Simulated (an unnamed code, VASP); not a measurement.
**One calculation of Mo3P3H, two programs**

The input INCAR:

```
PREC = Accurate
ENCUT = 400
EDIFF = 1E-6
ISMEAR = 0
SIGMA = 0.1
LREAL = F
LASPH = T
NELM = 120
ALGO = Normal
ISIF = 2
LWAVE = F
LCHARG = F
LDIPOL = T
IDIPOL = 3
DIPOL = 0.5 0.5 0.504
GGA = PS
NBANDS = 38
GGA_COMPAT = F
NELMDL = -8
```

Contents of KPOINTS:

```
Automatic mesh
0
Gamma
  9 9 1
```

File POSCAR:

```
Mo3P3H
1.0
    3.1741350969      0.0000000000      0.0000000000
    0.0000000000      3.2062346803      0.0000000000
    0.0000000000      0.0000000000     25.4789215952
Mo P H
3 3 1
Direct
    0.0000000000      0.5000000000      0.3336090960
    0.0000000000      0.0000000000      0.4425886174
    0.0000000000      0.5000000000      0.5501261364
    0.5000000000      0.0000000000      0.3699356032
    0.5000000000      0.5000000000      0.4792943049
    0.5000000000      0.0000000000      0.5907329554
    0.5000000000      0.0000000000      0.7647136494
```

Input for the unnamed code:

```yaml
crystal:
  lattice:
    - [3.1741350969, 0.0, 0.0]
    - [0.0, 3.2062346803, 0.0]
    - [0.0, 0.0, 25.4789215952]
  atoms:
    - { symbol: Mo, position: [0.0, 0.5, 0.333609096] }
    - { symbol: P, position: [0.5, 0.0, 0.3699356032] }
    - { symbol: Mo, position: [0.0, 0.0, 0.4425886174] }
    - { symbol: P, position: [0.5, 0.5, 0.4792943049] }
    - { symbol: Mo, position: [0.0, 0.5, 0.5501261364] }
    - { symbol: P, position: [0.5, 0.0, 0.5907329554] }
    - { symbol: H, position: [0.5, 0.0, 0.7647136494] }
basis:
  ecutwfc: 420
kpoints:
  mp_grid: { grid: [9, 9, 1] }
hamiltonian:
  xc: pbesol
scf:
  occupations: { method: gaussian, width: 0.1 }
output:
  forces: true
  stress: true
  eigenvalues: true
  write_density: true
  write_potential: true
  elf: true
  volumetric_format: npy
efield:
  axis: 3
  dipole_correction: true
  ramp_width: 0.04
```

Alike in both runs: task single point; functional PBEsol; k mesh 9 × 9 × 1; occupations gaussian, width 0.1 eV; no spin polarisation.

```csv
,VASP,unnamed code
version,VASP 6.6.1,unnamed code
potentials or method,"VASP PAW PBE potentials, release 64 (Mo_sv, P, H)","scalar-relativistic, plane waves, PAW"
plane-wave cutoff (eV),400,420
valence electrons in the cell,58,58
```

|  | VASP | unnamed code | unnamed code less VASP |
| --- | --- | --- | --- |
| gap on the k mesh at the Fermi level (eV) | none | none | - |
| rms of the force components (eV/Å) | 0.577 | 0.583 | +0.0051 |

VASP's potentials were made for PBE, not for PBEsol. A gap of «none» marks a metal or a gap that the smearing closes. The unnamed code's warnings: xc potential rough in thin density.

How long it took:

|  | unnamed code | VASP |
| --- | --- | --- |
| wall time | 4.5 s | not given |
| run on | 2 threads | 1 core |
| processor | AMD EPYC 9R45 (Zen 5) | AMD EPYC 7R43 (Zen 3) |
| launch command | `dft run input.yaml --threads 2 --pin off --max-ram 5120MiB --backend cpu --events-out ev --progress --plain --runs-dir out` | `mpirun -np 1 vasp_std > vasp.out` |

Each run was timed once on a host shared with other jobs, which can slow it. A time includes anything else that the run computed. The unnamed code was a development build. These times show the scale of the cost.
